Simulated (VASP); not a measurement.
# Rh in VASP: further runs, part 2 of 3

VASP 6.6.1. The steps go on from the part before.

## Step 3: Single point, PBEsol (biaxial strain in the a-b plane: +2.0 %, then relaxed in part)

The input, INCAR:

```
SYSTEM = Rh
ALGO = Fast ; EDIFF = 1E-7
ENCUT = 520 ; GGA = PS
ISIF = 2 ; ISMEAR = 0
LASPH = .TRUE. ; LCHARG = .FALSE.
LREAL = .FALSE. ; LWAVE = .FALSE.
NBANDS = 22 ; NELM = 80
PREC = Accurate ; SIGMA = 0.1
```

The input, KPOINTS:

```
k-points
0
G
  20 20 14
  0 0 0
```

The input, POSCAR:

```
Rh
1.0
    1.9278013137      1.9278013137      0.0000000000
   -1.9278013137      1.9278013137      0.0000000000
    0.0000000000      0.0000000000      3.7144203083
Rh
2
Direct
    0.0000000000      0.0000000000      0.0000000000
    0.5000000000      0.5000000000      0.5000000000
```

Potentials or basis: VASP PAW PBE potentials, release 64 (Rh_pv).

Started as:

```
> cat potpaw_PBE.64/Rh_pv/POTCAR > POTCAR
> mpirun -np 1 vasp_std > vasp.out
```

OUTCAR:

```text
SYSTEM = Rh
   EDIFF = 1E-7
   ENCUT = 520
   GGA = PS
   ISIF = 2
   ISMEAR = 0
   LASPH = .TRUE.
   LREAL = .FALSE.
   NELM = 80
   PREC = Accurate

 ion  position               nearest neighbor table
   1  0.000  0.000  0.000-   2 2.68   2 2.68   2 2.68   2 2.68   2 2.68   2 2.68   2 2.68   2 2.68

   2  0.500  0.500  0.500-   1 2.68   1 2.68   1 2.68   1 2.68   1 2.68   1 2.68   1 2.68   1 2.68

  LATTYP: Found a simple tetragonal cell.
 ALAT       =     2.7263227634
 C/A-ratio  =     1.3624286743

  Lattice vectors:

 A1 = (   1.9278013137,   1.9278013137,   0.0000000000)
 A2 = (  -1.9278013137,   1.9278013137,   0.0000000000)
 A3 = (   0.0000000000,   0.0000000000,   3.7144203083)

Analysis of symmetry for initial positions (statically):
=====================================================================
 Subroutine PRICEL returns following result:

  LATTYP: Found a body centered tetragonal cell.
 ALAT       =     2.7263227634
 C/A-ratio  =     1.3624286743

  Lattice vectors:

 A1 = (   0.0000000000,  -1.9278013137,  -1.8572101542)
 A2 = (   0.0000000000,   1.9278013137,  -1.8572101541)
 A3 = (   1.9278013137,   0.0000000000,   1.8572101541)

   2 primitive cells build up your supercell.

 Routine SETGRP: Setting up the symmetry group for a
 simple tetragonal supercell.

 Subroutine GETGRP returns: Found 16 space group operations
 (whereof 16 operations were pure point group operations)
 out of a pool of 16 trial point group operations.

The static configuration has the point symmetry D_4h.

Analysis of symmetry for dynamics (positions and initial velocities):
=====================================================================
 Subroutine PRICEL returns following result:

  LATTYP: Found a body centered tetragonal cell.
 ALAT       =     2.7263227634
 C/A-ratio  =     1.3624286743

  Lattice vectors:

[... 125 lines left out ...]
   EFERMI =   0.00;   METHOD = LEGACY
   ISMEAR =     0;   SIGMA  =   0.10  broadening in eV -4-tet -1-fermi 0-gaus
   EFERMI_NEDOS =   21; number of points for ismear=-14 and -15
   IALGO  =     68    algorithm
   IMIX   =      4    mixing-type and parameters
     AMIX     =   0.40;   BMIX     =  1.00
     AMIX_MAG =   1.60;   BMIX_MAG =  1.00
  volume/ion in A,a.u.               =      13.80        93.16
  Fermi-wavevector in a.u.,A,eV,Ry     =   1.683062  3.180526 38.541181  2.832697
  Thomas-Fermi vector in A             =   2.766330
   LORBIT       =      0    0 simple, 1 ext, 2 COOP (PROOUT), +10 PAW based schemes
   GGA     = PS    functional components
   LHFCALC =     F    Hartree Fock is set to
   AEXX    =    0.0000 exact exchange contribution
   IVDW    =     0    specifies the selected vdW correction
   LEPSILON=     F    determine dielectric tensor
   LRPA    =     F    only Hartree local field effects (RPA)
 non-spin polarized calculation
 RMM-DIIS sequential band-by-band and
 Gauss-broadening in eV      SIGMA  =   0.10
  energy-cutoff  :      520.00
  volume of cell :       27.61
 maximum number of plane-waves:       764
   NGX = 11   NGY = 11   NGZ = 13

 number of electron      30.0000017 magnetization

 Free energy of the ion-electron system (eV)
  ---------------------------------------------------
  ext. energy  EPLUGINS =         0.00000000
  ---------------------------------------------------
  free energy    TOTEN  =       -16.25087871 eV

  energy without entropy =      -16.23737952  energy(sigma->0) =      -16.24412912

 E-fermi :  11.6745     XC(G=0): -14.1919

 val. band max:       11.6718337236   @ k =   0.4000   0.2000   0.4286
 cond. band min:      11.6751272241   @ k =   0.2500   0.0000   0.4286
 fundamental gap:      0.0032935006
 Fermi energy:        11.6744835060

 k-point     1 :       0.0000    0.0000    0.0000
  band No.  band energies     occupation
      1     -35.3213      2.00000
      2     -34.9524      2.00000
      3     -34.9524      2.00000
      4     -34.6544      2.00000
      5     -34.6544      2.00000
      6     -34.6303      2.00000
[... 589 lines left out ...]
     21      25.4041      0.00000
     22      29.3321      0.00000

 [... further k-points ...]

------------------------ aborting loop because EDIFF is reached ----------------------------------------

  FORCE on cell =-STRESS in cart. coord.  units (eV):
  Direction    XX          YY          ZZ          XY          YZ          ZX
  --------------------------------------------------------------------------------------
  -------------------------------------------------------------------------------------
  Total       -1.5390357     -1.5390357     -0.0000864      0.0000000     -0.0000000      0.0000000
  in kB      -89.3127993    -89.3127993     -0.0050152      0.0000000     -0.0000000      0.0000000
  external PRESSURE =     -59.5435379 kB  Pullay stress =       0.0000000 kB

 VOLUME and BASIS-vectors are now :
 -----------------------------------------------------------------------------
  energy-cutoff  :      520.00
  volume of cell :       27.61
      direct lattice vectors                 reciprocal lattice vectors
     1.927801314  1.927801314  0.000000000     0.259362828  0.259362828  0.000000000
    -1.927801314  1.927801314  0.000000000    -0.259362828  0.259362828  0.000000000
     0.000000000  0.000000000  3.714420308     0.000000000  0.000000000  0.269221014

 POSITION                                       TOTAL-FORCE (eV/Angst)
 -----------------------------------------------------------------------------------
      0.00000      0.00000      0.00000         0.000000     -0.000000     -0.000000
      0.00000      1.92780      1.85721        -0.000000      0.000000      0.000000
 -----------------------------------------------------------------------------------
    total drift:                               -0.000000      0.000000      0.000000

  FREE ENERGIE OF THE ION-ELECTRON SYSTEM (eV)
  ---------------------------------------------------
  free  energy   TOTEN  =       -16.2508787144 eV

  energy  without entropy=      -16.2373795192  energy(sigma->0) =      -16.24412912
```

OSZICAR:

```text
N       E                     dE             d eps       ncg     rms          rms(c)
DAV:   1     0.324908881380E+03    0.32491E+03   -0.18278E+04 23320   0.156E+03
DAV:   2    -0.101574333661E+02   -0.33507E+03   -0.32313E+03 24164   0.473E+02
DAV:   3    -0.174713927840E+02   -0.73140E+01   -0.72711E+01 27282   0.784E+01
DAV:   4    -0.175235428296E+02   -0.52150E-01   -0.52145E-01 25790   0.673E+00
DAV:   5    -0.175244530081E+02   -0.91018E-03   -0.91017E-03 27358   0.897E-01    0.154E+01
RMM:   6    -0.162966240395E+02    0.12278E+01   -0.27491E+00 23779   0.139E+01    0.482E+00
RMM:   7    -0.162596435096E+02    0.36981E-01   -0.12875E-01 24325   0.283E+00    0.208E+00
RMM:   8    -0.162529636161E+02    0.66799E-02   -0.31224E-02 25114   0.175E+00    0.557E-01
RMM:   9    -0.162508614788E+02    0.21021E-02   -0.46284E-03 26940   0.630E-01    0.334E-02
RMM:  10    -0.162508769913E+02   -0.15512E-04   -0.39823E-04 27127   0.208E-01    0.182E-02
RMM:  11    -0.162508802060E+02   -0.32147E-05   -0.55033E-05 27879   0.851E-02    0.968E-03
RMM:  12    -0.162508779410E+02    0.22650E-05   -0.16720E-05 28085   0.452E-02    0.359E-03
RMM:  13    -0.162508786098E+02   -0.66878E-06   -0.48727E-06 28980   0.243E-02    0.861E-04
RMM:  14    -0.162508786666E+02   -0.56830E-07   -0.13667E-06 25827   0.119E-02    0.107E-03
RMM:  15    -0.162508787144E+02   -0.47763E-07   -0.32767E-07 18940   0.619E-03
   1 F= -.16250879E+02 E0= -.16244129E+02  d E =-.134992E-01
```

It took 97 s on 1 thread of Intel Xeon 6975P-C (Granite Rapids), shared host; peak memory 0.33 GiB.

What came out:

```
Free energy            : -16.2509 eV
Pressure               : -6.0 GPa
Band gap on the k mesh : zero (bands 15 and 16 overlap by 2.70 eV)
```

Caveat: the cell differs from its parent crystal (biaxial strain in the a-b plane: +2.0 %, then relaxed in part); the stress differs along the axes, from -9 to -0 GPa; the PAW data sets were made with another functional, which shifts forces and pressure a little.

## Step 4: Single point, PBEsol

This run uses another cell than the first one, of 13.50 Å³/atom.

The input, INCAR:

```
  PREC = Accurate
  ENCUT = 520
  EDIFF = 1E-6
  ISMEAR = 0
  SIGMA = 0.1
  LREAL = False
  LASPH = True
  NELM = 80
  ALGO = Fast
  ISIF = 2
  LWAVE = False
  LCHARG = False
  GGA = PS
  NBANDS = 22
```

The input, KPOINTS:

```
regular mesh
0
Gamma
  20 20 14
```

The input, POSCAR:

```
Rh
1.0
    1.8900012867      1.8900012867      0.0000000000
   -1.8900012867      1.8900012867      0.0000000000
    0.0000000000      0.0000000000      3.7800025735
Rh
2
Direct
    0.0000000000      0.0000000000      0.0000000000
    0.5000000000      0.5000000000      0.5000000000
```

Started as:

```
> cat potpaw_PBE.64/Rh_pv/POTCAR > POTCAR
> mpirun -np 1 vasp_std > vasp.out
```

Run time: 86 s. Hardware: 1 thread of Intel Xeon 6975P-C (Granite Rapids), shared host; peak memory 0.33 GiB.

The run converged. Its results:

```
Free energy            : -16.2823 eV
Pressure               : -0.1 GPa
Band gap on the k mesh : zero (bands 15 and 16 overlap by 2.54 eV)
```

Levels at points of the mesh, in eV from the Fermi level:
| k point | band 13 | band 14 | band 15 | band 16 | band 17 | band 18 |
| --- | --- | --- | --- | --- | --- | --- |
| (0.00, 0.00, 0.00) | -1.01 | -1.01 | 0.58 | 1.03 | 1.03 | 3.20 |
| (0.50, 0.00, 0.00) | -1.95 | -1.95 | -1.13 | -1.13 | 3.12 | 3.12 |
| (0.50, 0.50, 0.00) | 1.03 | 1.03 | 1.03 | 1.03 | 3.20 | 3.20 |
| (0.00, 0.00, 0.50) | -1.51 | -1.51 | -1.51 | -1.51 | -0.26 | -0.26 |
| (0.50, 0.00, 0.50) | 0.60 | 0.60 | 0.60 | 0.60 | 0.63 | 0.63 |
| (0.50, 0.50, 0.50) | -1.24 | -1.24 | 1.03 | 1.03 | 9.70 | 9.70 |

Caveat: the PAW data sets were made with another functional, which shifts forces and pressure a little.

(Continued in part 3 of 3.)
